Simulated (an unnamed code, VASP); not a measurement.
**Na: VASP beside the unnamed code**

```
CELL_PARAMETERS angstrom
0.00000 -3.63397 0.00000
-3.63397 0.00000 0.00000
0.00000 0.00000 -5.09358
ATOMIC_POSITIONS crystal
Na 0.50000 0.50000 0.50000
Na 0.00000 0.00000 0.00000
```

Change from the starting cell: mode 4 frozen in at +0.000 Å, equal normal strain along x, y and z -0.0250.

Alike in both runs: task single point; functional PBEsol; k mesh 12 × 12 × 10; occupations gaussian, width 0.15 eV; no spin polarisation.

```csv
,VASP,unnamed code
version,VASP 6.6.1,unnamed code
potentials or method,"VASP PAW PBE potentials, release 64 (Na_pv)","scalar-relativistic, plane waves, PAW"
plane-wave cutoff (eV),520,520
valence electrons in the cell,14,18
```

```csv
,VASP,unnamed code,unnamed code less VASP
gap on the k mesh at the Fermi level (eV),none,none,-
pressure (GPa),0.6,0.7,+0.06
```

VASP's potentials were made for PBE, not for PBEsol. A gap of «none» marks a metal or a gap that the smearing closes. VASP's potentials hold 14 valence electrons a cell and the unnamed code's 18, so a difference there can come from the potentials and not from the codes.

Time and hardware:

|  | VASP | unnamed code |
| --- | --- | --- |
| wall time | not given | 8.2 s |
| run on | 1 core | 1 thread |
| processor | Intel Xeon 8259CL | Arm Neoverse V1 |
| launch command | `mpirun -np 1 vasp_std > vasp.out` | `dft run input.yaml --threads 1 --pin off --max-ram 2048MiB --backend cpu --events-out ev --progress --plain --runs-dir out` |

Each time is that of a single run on a host shared with other jobs, which can slow it. A run may also have computed things that aren't shown. The unnamed code was a development build. These times show the scale of the cost.
